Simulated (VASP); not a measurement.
# HgTe (P3_221) in VASP: notebook

HgTe is run at these levels: PBE+D3(BJ); tasks: single point, relaxation of cell and atoms.

Everything below comes from runs of VASP 6.6.1. Logs are shortened: lines on timing, memory, paths and dates and some standing lists are left out, and cuts for length are marked.

## (1) The cell of the first run

It takes space group P3_221 (No. 154, trigonal). The conventional cell has a = 4.521 Å, b = 4.521 Å, c = 10.254 Å, α = 90.00°, β = 90.00°, γ = 120.00°. Hg (site symmetry 2) has 6 Te at 2.75 to 3.59 Å within 3.6 Å. Te (site symmetry 2) has 6 Hg at 2.75 to 3.59 Å within 3.6 Å.

## (2) Single point, PBE+D3(BJ)

File INCAR:

```
PREC     = Accurate       # precision mode
ENCUT    = 520            # plane-wave cutoff, eV
EDIFF    = 1E-7           # SCF threshold, eV
ISMEAR   = 0              # smearing method
SIGMA    = 0.05           # smearing width, eV
LREAL    = F              # projectors in reciprocal space
LASPH    = T              # aspherical terms in the spheres
NELM     = 100            # most SCF steps
ALGO     = Normal         # electronic algorithm
ISIF     = 2              # what is computed and relaxed
LWAVE    = F              # write WAVECAR
LCHARG   = T              # write CHGCAR
GGA      = PE             # functional
IVDW     = 12             # dispersion correction
LELF     = T              # ELF
LVHAR    = T            
NBANDS   = 36             # bands
```

File KPOINTS:

```
Automatic mesh
0
Gamma
  8 8 4
```

File POSCAR:

```
HgTe
1.0
    4.5210109355      0.0000000000      0.0000000000
   -2.2605054677      3.9153103209      0.0000000000
    0.0000000000      0.0000000000     10.2539003246
Hg Te
3 3
Direct
    0.6517441292      0.6517441292      0.0000000000
    0.3482558708      0.0000000000      0.6666666667
    0.0000000000      0.3482558708      0.3333333333
    0.5440524826      0.5440524826      0.5000000000
    0.4559475174      0.0000000000      0.1666666667
    0.0000000000      0.4559475174      0.8333333333
```

Potentials or basis: VASP PAW PBE potentials, release 64 (Hg, Te).

Run with:

```sh
$ cat potpaw_PBE.64/Hg/POTCAR potpaw_PBE.64/Te/POTCAR > POTCAR
$ mpirun -np 1 vasp_std > vasp.out
```

OUTCAR:

```text
PREC = Accurate
   ENCUT = 520
   EDIFF = 1E-7
   ISMEAR = 0
   LREAL = F
   LASPH = T
   NELM = 100
   ISIF = 2
   GGA = PE
   IVDW = 12
 IVDW          = 12

 ion  position               nearest neighbor table
   1  0.652  0.652  0.000-   5 2.75   6 2.75   5 3.13   6 3.13   6 3.59   5 3.59
   2  0.348  0.000  0.667-   6 2.75   4 2.75   6 3.13   4 3.13   6 3.59   4 3.59
   3  0.000  0.348  0.333-   5 2.75   4 2.75   5 3.13   4 3.13   5 3.59   4 3.59
   4  0.544  0.544  0.500-   2 2.75   3 2.75   2 3.13   3 3.13   3 3.59   2 3.59
   5  0.456  0.000  0.167-   3 2.75   1 2.75   3 3.13   1 3.13   3 3.59   1 3.59
   6  0.000  0.456  0.833-   2 2.75   1 2.75   2 3.13   1 3.13   2 3.59   1 3.59

  LATTYP: Found a hexagonal cell.
 ALAT       =     4.5210109355
 C/A-ratio  =     2.2680547495

  Lattice vectors:

 A1 = (   4.5210109355,   0.0000000000,   0.0000000000)
 A2 = (  -2.2605054677,   3.9153103209,   0.0000000000)
 A3 = (   0.0000000000,   0.0000000000,  10.2539003246)

Analysis of symmetry for initial positions (statically):
=====================================================================
 Subroutine PRICEL returns:
 Original cell was already a primitive cell.

 Routine SETGRP: Setting up the symmetry group for a
 hexagonal supercell.

 Subroutine GETGRP returns: Found  6 space group operations
 (whereof  2 operations were pure point group operations)
 out of a pool of 24 trial point group operations.

The static configuration has the point symmetry C_2 .
 The point group associated with its full space group is D_3 .

Analysis of symmetry for dynamics (positions and initial velocities):
=====================================================================
 Subroutine PRICEL returns:
 Original cell was already a primitive cell.

 Routine SETGRP: Setting up the symmetry group for a
 hexagonal supercell.

 Subroutine GETGRP returns: Found  6 space group operations
 (whereof  2 operations were pure point group operations)
 out of a pool of 24 trial point group operations.

The dynamic configuration has the point symmetry C_2 .
 The point group associated with its full space group is D_3 .

 Subroutine INISYM returns: Found  6 space group operations
 (whereof  2 operations are pure point group operations),
 and found     1 'primitive' translations

----------------------------------------------------------------------------------------

                                     Primitive cell

[... 102 lines left out ...]
   IBRION =     -1    ionic relax: 0-MD 1-quasi-New 2-CG
   NFREE  =      0    steps in history (QN), initial steepest desc. (CG)
   ISIF   =      2    stress and relaxation
   ISYM   =      2    0-nonsym 1-usesym 2-fastsym
   POTIM  = 0.5000    time-step for ionic-motion
   TEBEG  =    0.0;   TEEND  =   0.0 temperature during run
   PSTRESS=    0.0 pullay stress
   NELECT =      54.0000    total number of electrons
   NUPDOWN=      -1.0000    fix difference up-down
   EMIN   =  10.00;   EMAX   =-10.00  energy-range for DOS
   EFERMI =   0.00;   METHOD = LEGACY
   ISMEAR =     0;   SIGMA  =   0.05  broadening in eV -4-tet -1-fermi 0-gaus
   EFERMI_NEDOS =   21; number of points for ismear=-14 and -15
   IALGO  =     38    algorithm
   IMIX   =      4    mixing-type and parameters
     AMIX     =   0.40;   BMIX     =  1.00
     AMIX_MAG =   1.60;   BMIX_MAG =  1.00
  volume/ion in A,a.u.               =      30.25       204.14
  Fermi-wavevector in a.u.,A,eV,Ry     =   1.092888  2.065260 16.250866  1.194405
  Thomas-Fermi vector in A             =   2.229163
   LORBIT       =      0    0 simple, 1 ext, 2 COOP (PROOUT), +10 PAW based schemes
   GGA     = PE    functional components
   LHFCALC =     F    Hartree Fock is set to
   AEXX    =    0.0000 exact exchange contribution
   IVDW    =    12    specifies the selected vdW correction
   LEPSILON=     F    determine dielectric tensor
   LRPA    =     F    only Hartree local field effects (RPA)
 non-spin polarized calculation
 Gauss-broadening in eV      SIGMA  =   0.05
  energy-cutoff  :      520.00
  volume of cell :      181.51
 maximum number of plane-waves:      4958
 NGX is ok and might be reduce to    36
   NGX = 17   NGY = 17   NGZ = 39

 number of electron      54.0000005 magnetization

 Free energy of the ion-electron system (eV)
  ---------------------------------------------------
  ext. energy  EPLUGINS =         0.00000000
  ---------------------------------------------------
  free energy    TOTEN  =       -10.47305786 eV

  energy without entropy =      -10.47305786  energy(sigma->0) =      -10.47305786

 E-fermi :   4.1775     XC(G=0):  -9.4894

 val. band max:        3.9725856705   @ k =   0.0000   0.0000   0.5000
 cond. band min:       4.3886287025   @ k =   0.0000   0.0000   0.0000
 fundamental gap:      0.4160430320
 Fermi energy:         4.1774659313

 k-point     1 :       0.0000    0.0000    0.0000
  band No.  band energies     occupation
      1      -8.1753      2.00000
      2      -7.2810      2.00000
      3      -7.2810      2.00000
      4      -3.4051      2.00000
      5      -3.4051      2.00000
      6      -3.1888      2.00000
[... 925 lines left out ...]
     35       9.7852      0.00000
     36      10.0406      0.00000

 [... further k-points ...]

------------------------ aborting loop because EDIFF is reached ----------------------------------------

 Edisp (eV)   -2.47822

 E8    (eV) :    -1.1370

  FORCE on cell =-STRESS in cart. coord.  units (eV):
  Direction    XX          YY          ZZ          XY          YZ          ZX
  --------------------------------------------------------------------------------------
  -------------------------------------------------------------------------------------
  Total       0.16138     0.16138     0.13429     0.00000     0.00000    -0.00000
  in kB       1.42454     1.42454     1.18542     0.00000     0.00000    -0.00000
  external pressure =        1.34 kB  Pullay stress =        0.00 kB

 VOLUME and BASIS-vectors are now :
 -----------------------------------------------------------------------------
  energy-cutoff  :      520.00
  volume of cell :      181.51
      direct lattice vectors                 reciprocal lattice vectors
     4.521010935  0.000000000  0.000000000     0.221189467  0.127703798  0.000000000
    -2.260505468  3.915310321  0.000000000     0.000000000  0.255407597  0.000000000
     0.000000000  0.000000000 10.253900325     0.000000000  0.000000000  0.097523866

 POSITION                                       TOTAL-FORCE (eV/Angst)
 -----------------------------------------------------------------------------------
      1.47327      2.55178      0.00000        -0.004255     -0.007369     -0.000000
      1.57447      0.00000      6.83593         0.008509     -0.000000     -0.000000
     -0.78723      1.36353      3.41797        -0.004255      0.007369      0.000000
      1.22983      2.13013      5.12695         0.012364      0.021414     -0.000000
      2.06134      0.00000      1.70898        -0.024727     -0.000000      0.000000
     -1.03067      1.78518      8.54492         0.012364     -0.021414     -0.000000
 -----------------------------------------------------------------------------------
    total drift:                                0.000001      0.000001     -0.000000

  FREE ENERGIE OF THE ION-ELECTRON SYSTEM (eV)
  ---------------------------------------------------
  free  energy   TOTEN  =       -12.9512737074 eV

  energy  without entropy=      -12.9512737074  energy(sigma->0) =      -12.95127371
```

stdout:

```text
POSCAR found type information on POSCAR HgTe
 POSCAR found :  2 types and       6 ions
 scaLAPACK will be used
 LDA part: xc-table for (Slater+PW92), standard interpolation
 POSCAR, INCAR and KPOINTS ok, starting setup
 FFT: planning ... GRIDC
 FFT: planning ... GRID_SOFT
 FFT: planning ... GRID
 WAVECAR not read
 entering main loop
```

Wall time 3.7 min (1 thread of Intel Xeon Platinum 8259CL at 2.50GHz (Skylake/Cascade Lake), shared host); peak memory 0.42 GiB.

Results:

- Free energy: -12.9513 eV
- Pressure: 0.1 GPa
- Largest force: 0.025 eV/Å
- Band gap on the k mesh: 0.42 eV, indirect (least direct gap 0.62 eV)
- Dispersion energy per atom: -0.413 eV

Forces in eV/Å, atoms in the order of the input:
```
Hg  -0.004 -0.007  0.000
Hg   0.009  0.000  0.000
Hg  -0.004  0.007  0.000
Te   0.012  0.021  0.000
Te  -0.025  0.000  0.000
Te   0.012 -0.021  0.000
```

Caveat: spin-orbit coupling is left out, which moves the levels of the heavy elements. PBE gaps usually lie below the measured ones, often by a third to a half.

## (3) Relaxation of cell and atoms, PBE+D3(BJ)

This run uses another cell than the first one, of 32.66 Å³/atom, 1.080 times its volume.

File INCAR:

```
ALGO = Normal ; EDIFF = 1E-7
EDIFFG = -0.01 ; ENCUT = 600
GGA = PE ; IBRION = 2
ISIF = 3 ; ISMEAR = 0
IVDW = 12 ; LASPH = True
LCHARG = False ; LREAL = False
LWAVE = False ; NELM = 100
NSW = 80 ; PREC = Accurate
SIGMA = 0.05
```

File KPOINTS:

```
k-points
0
Gamma
  8 8 4
```

File POSCAR:

```
HgTe
1.0
    4.6629258666      0.0000000000      0.0000000000
   -2.3314629333      4.0382122564      0.0000000000
    0.0000000000      0.0000000000     10.4080035000
Hg Te
3 3
Direct
    0.6883191700      0.6883191700      0.0000000000
    0.3116808300      0.0000000000      0.6666666700
    0.0000000000      0.3116808300      0.3333333300
    0.5137172000      0.5137172000      0.5000000000
    0.4862828000      0.0000000000      0.1666666700
    0.0000000000      0.4862828000      0.8333333300
```

Potentials or basis: VASP PAW PBE potentials, release 64 (Hg, Te).

Run with:

```sh
$ cat potpaw_PBE.64/Hg/POTCAR potpaw_PBE.64/Te/POTCAR > POTCAR
$ mpirun -np 1 vasp_std > vasp.out
```

Wall time 61 min (1 thread of Intel Xeon Platinum 8259CL at 2.50GHz (Skylake/Cascade Lake), shared host); peak memory 0.54 GiB.

Results (log left out):

| Item | Value |
| --- | --- |
| Free energy | -12.9526 eV |
| Relaxed volume | 30.37 Å³/atom |
| Relaxed cell | a = 4.528 Å, b = 4.528 Å, c = 10.263 Å, α = 90.00°, β = 90.00°, γ = 120.00° |
| Space group after relaxing (to 0.05 Å) | P3_221 (No. 154) |
| Energy gained by relaxing | 16.6 meV/atom |
| Ionic steps | 23 |
| Pressure after relaxing | 0.0 GPa |
| Largest force after relaxing | 0.004 eV/Å |
| Band gap on the k mesh | 0.39 eV, indirect (least direct gap 0.60 eV) |
| Dispersion energy per atom | -0.411 eV |

Forces in eV/Å, atoms in the order of the input:
```
Hg   0.001  0.002  0.000
Hg  -0.003  0.000  0.000
Hg   0.001 -0.002  0.000
Te   0.002  0.003  0.000
Te  -0.004  0.000  0.000
Te   0.002 -0.003  0.000
```

The path:
| step | energy change (eV) | largest force (eV/Å) | pressure (GPa) | volume (Å³) |
| --- | --- | --- | --- | --- |
| 1 | 0.0000 | 0.1783 | -0.78 | 195.98 |
| 2 | -0.0169 | 0.2914 | 0.05 | 191.53 |
| 3 | -0.0180 | 0.3277 | 0.32 | 190.16 |
| 4 | -0.0329 | 0.2731 | 0.28 | 188.96 |
| 5 | -0.0630 | 0.1254 | 0.22 | 185.37 |
| 6 | -0.0641 | 0.1358 | 0.37 | 178.31 |
| 7 | -0.0727 | 0.1268 | 0.26 | 181.54 |
| 8 | -0.0759 | 0.1125 | -0.35 | 183.82 |
| 9 | -0.0760 | 0.1147 | -0.26 | 183.45 |
| 10 | -0.0797 | 0.1043 | -0.23 | 183.45 |
| 11 | -0.0882 | 0.0749 | -0.15 | 183.43 |
| 12 | -0.0946 | 0.0720 | 0.01 | 183.40 |
| 13 | -0.0971 | 0.0446 | -0.10 | 183.55 |
| 14 | -0.0984 | 0.0048 | -0.25 | 183.76 |
| 15 | -0.0992 | 0.0234 | 0.01 | 182.54 |
| 16 | -0.0992 | 0.0216 | -0.01 | 182.66 |
| 17 | -0.0992 | 0.0211 | -0.02 | 182.69 |
| 18 | -0.0994 | 0.0195 | -0.02 | 182.61 |
| 19 | -0.0996 | 0.0148 | 0.00 | 182.36 |
| 20 | -0.0996 | 0.0058 | 0.03 | 181.86 |
| 21 | -0.0997 | 0.0104 | 0.02 | 182.11 |
| 22 | -0.0997 | 0.0025 | -0.05 | 182.27 |
| 23 | -0.0998 | 0.0035 | -0.02 | 182.21 |

Final structure:
```yaml
crystal:
  lattice:
    - [4.52777, 0.00000, 0.00000]
    - [-2.26388, 3.92116, 0.00000]
    - [0.00000, 0.00000, 10.26270]
  atoms:
    - { symbol: Hg, position: [0.64877, 0.64877, 0.00000] }
    - { symbol: Hg, position: [0.35123, 0.00000, 0.66667] }
    - { symbol: Hg, position: [0.00000, 0.35123, 0.33333] }
    - { symbol: Te, position: [0.54411, 0.54411, 0.50000] }
    - { symbol: Te, position: [0.45589, 0.00000, 0.16667] }
    - { symbol: Te, position: [0.00000, 0.45589, 0.83333] }
```

Levels at points of the mesh, in eV from the valence-band top:
| k point | band 24 | band 25 | band 26 | band 27 | band 28 | band 29 | band 30 | band 31 |
| --- | --- | --- | --- | --- | --- | --- | --- | --- |
| (0.00, 0.00, 0.00) | -1.16 | -0.23 | -0.21 | -0.21 | 0.39 | 2.13 | 2.13 | 3.31 |
| (0.50, 0.00, 0.00) | -2.21 | -1.50 | -1.11 | -0.90 | 0.48 | 1.32 | 1.67 | 2.88 |
| (0.00, 0.00, 0.50) | -1.21 | -0.25 | -0.25 | 0.00 | 1.34 | 1.34 | 2.16 | 2.74 |
| (0.50, 0.00, 0.50) | -2.00 | -2.00 | -1.15 | -0.92 | 0.80 | 1.25 | 2.48 | 2.89 |

Caveat: spin-orbit coupling is left out, which moves the levels of the heavy elements.

## (4) Single point, PBE+D3(BJ) (volume scaled by 0.960)

File INCAR:

```
ALGO     = Normal         # electronic algorithm
EDIFF    = 1E-6           # SCF threshold, eV
ENCUT    = 520            # plane-wave cutoff, eV
GGA      = PE             # functional
ISIF     = 2              # what is computed and relaxed
ISMEAR   = 0              # smearing method
IVDW     = 12             # dispersion correction
LASPH    = True           # aspherical terms in the spheres
LCHARG   = False          # write CHGCAR
LREAL    = False          # projectors in reciprocal space
LWAVE    = False          # write WAVECAR
NBANDS   = 36             # bands
NELM     = 100            # most SCF steps
PREC     = Accurate       # precision mode
SIGMA    = 0.05           # smearing width, eV
```

KPOINTS is that of step 3.

File POSCAR:

```
HgTe
1.0
    4.4493163919      0.0000000000      0.0000000000
   -2.2246581959      3.8532210249      0.0000000000
    0.0000000000      0.0000000000     10.1635367132
Hg Te
3 3
Direct
    0.6515524111      0.6515524111      0.0000000000
    0.3484475889      0.0000000000      0.6666666667
    0.0000000000      0.3484475889      0.3333333333
    0.5560486216      0.5560486216      0.5000000000
    0.4439513784      0.0000000000      0.1666666667
    0.0000000000      0.4439513784      0.8333333333
```

Run with:

```sh
$ cat potpaw_PBE.64/Hg/POTCAR potpaw_PBE.64/Te/POTCAR > POTCAR
$ mpirun -np 1 vasp_std > vasp.out
```

Wall time 3.1 min (1 thread of Intel Xeon Platinum 8259CL at 2.50GHz (Skylake/Cascade Lake), shared host); peak memory 0.41 GiB.

The run converged. Its results:

```yaml
Free_energy: -12.9181 eV
Pressure: 1.5 GPa
Largest_force: 0.026 eV/Å
Band_gap_on_the_k_mesh: 0.31 eV, indirect (least direct gap 0.64 eV)
Dispersion_energy_per_atom: -0.431 eV
```

Forces in eV/Å, atoms in the order of the input:
```
Hg  -0.003 -0.005  0.000
Hg   0.006  0.000  0.000
Hg  -0.003  0.005  0.000
Te   0.013  0.023  0.000
Te  -0.026  0.000  0.000
Te   0.013 -0.023  0.000
```

Levels at points of the mesh, in eV from the valence-band top:
```
           k point  band 23  band 24  band 25  band 26  band 27  band 28  band 29  band 30  band 31  band 32
(0.00, 0.00, 0.00)    -1.15    -1.15    -0.24    -0.15    -0.15     0.49     2.23     2.23     3.47     3.47
(0.50, 0.00, 0.00)    -2.46    -2.34    -1.52    -1.09    -0.87     0.31     1.35     1.67     3.09     4.14
(0.00, 0.00, 0.50)    -1.20    -1.20    -0.14    -0.14     0.00     1.45     1.45     2.18     2.97     4.04
(0.50, 0.00, 0.50)    -2.67    -2.06    -2.04    -1.10    -0.90     0.83     1.15     2.47     3.16     3.87
```

Caveat: the cell differs from its parent crystal (volume scaled by 0.960); spin-orbit coupling is left out, which moves the levels of the heavy elements.

## (5) Summary

| task | cell | cutoff (eV) | gap on the mesh (eV) | pressure (GPa) | largest force (eV/Å) |
| --- | --- | --- | --- | --- | --- |
| single point | a = 4.521, b = 4.521, c = 10.254 Å, angles 90.0, 90.0, 120.0°, 6 atoms | 520 | 0.42 | 0.1 | 0.02 |
| relaxation of cell and atoms | relaxed from a = 4.663, b = 4.663, c = 10.408 Å, angles 90.0, 90.0, 120.0°, 6 atoms | 600 | 0.39 | 0.0 | - |
| single point | a = 4.449, b = 4.449, c = 10.164 Å, angles 90.0, 90.0, 120.0°, 6 atoms | 520 | 0.31 | 1.5 | 0.03 |

Alike in all rows: level PBE+D3(BJ); potentials or basis VASP PAW PBE potentials, release 64 (Hg, Te); no spin polarisation; k mesh 8 × 8 × 4; smearing gaussian 0.05 eV.

Caveats: spin-orbit coupling is left out, which moves the levels of the heavy elements.

Absolute energies hang on the potentials; compare differences alone.
